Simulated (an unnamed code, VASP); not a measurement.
Ge32H19N: VASP beside the unnamed code

```
Ge H N
1.0
     8.00162    8.00162    0.00000
    -8.00162    8.00162    0.00000
     0.00000    0.00000   20.91290
Ge H N
32 19 1
Direct
  0.68597 0.31096 0.34222
  0.80677 0.67790 0.34273
  0.04395 0.94570 0.36433
  0.31204 0.18387 0.34266
  0.96620 0.53023 0.38282
  0.20391 0.79446 0.34964
  0.46663 0.03152 0.38290
  0.52911 0.46013 0.38319
  0.87709 0.38557 0.30300
  0.87812 0.86785 0.29958
  0.11963 0.11684 0.30308
  0.38451 0.37410 0.30196
  0.11398 0.61693 0.30339
  0.37962 0.88637 0.30284
  0.61445 0.11870 0.30366
  0.61369 0.61015 0.30473
  0.99832 0.25152 0.23492
  0.00339 0.74545 0.22879
  0.25160 0.99993 0.22967
  0.50210 0.24796 0.22845
  0.25006 0.49830 0.23536
  0.49960 0.75063 0.23547
  0.74919 0.99950 0.23464
  0.74993 0.50116 0.22896
  0.87500 0.12500 0.16446
  0.87500 0.62500 0.16446
  0.12500 0.87500 0.16446
  0.37500 0.12500 0.16446
  0.12500 0.37500 0.16446
  0.37500 0.62500 0.16446
  0.62500 0.87500 0.16446
  0.62500 0.37500 0.16446
  0.95102 0.04898 0.11954
  0.79898 0.20102 0.11954
  0.95102 0.54898 0.11954
  0.79898 0.70102 0.11954
  0.20102 0.79898 0.11954
  0.04898 0.95102 0.11954
  0.45102 0.04898 0.11954
  0.29898 0.20102 0.11954
  0.20102 0.29898 0.11954
  0.04898 0.45102 0.11954
  0.45102 0.54898 0.11954
  0.29898 0.70102 0.11954
  0.70102 0.79898 0.11954
  0.54898 0.95102 0.11954
  0.70102 0.29898 0.11954
  0.54898 0.45102 0.11954
  0.10055 0.89637 0.43759
  0.27728 0.83469 0.46405
  0.17924 0.72550 0.46714
  0.20146 0.80202 0.44401
```

Alike in both runs: task single point; functional LDA; k mesh 1 × 1 × 1; occupations gaussian, width 0.03 eV; no spin polarisation.

```csv
,VASP,unnamed code
version,VASP 6.6.1,unnamed code
potentials or method,"VASP PAW LDA potentials, release 64 (Ge_d, H, N)","scalar-relativistic, plane waves, PAW"
plane-wave cutoff (eV),520,420
valence electrons in the cell,472,472
```

```csv
,VASP,unnamed code,unnamed code less VASP
rms of the force components (eV/Å),0.174,0.174,+0.0004
```

LDA's correlation is that of Perdew and Zunger in VASP and of Perdew and Wang (1992) in the unnamed code.

How long it took:

|  | VASP | unnamed code |
| --- | --- | --- |
| wall time | not given | 1.7 s |
| run on | 1 core | 4 threads |
| processor | Intel Xeon 8259CL | AMD EPYC 7R13 (Zen 3) |
| GPUs | none | 1 NVIDIA H100 GPU |
| launch command | `mpirun -np 1 vasp_gam > vasp.out` | not recorded |

Each run was timed once on a host shared with other jobs, which can slow it. A run may also have computed things that aren't shown. The unnamed code was a development build.
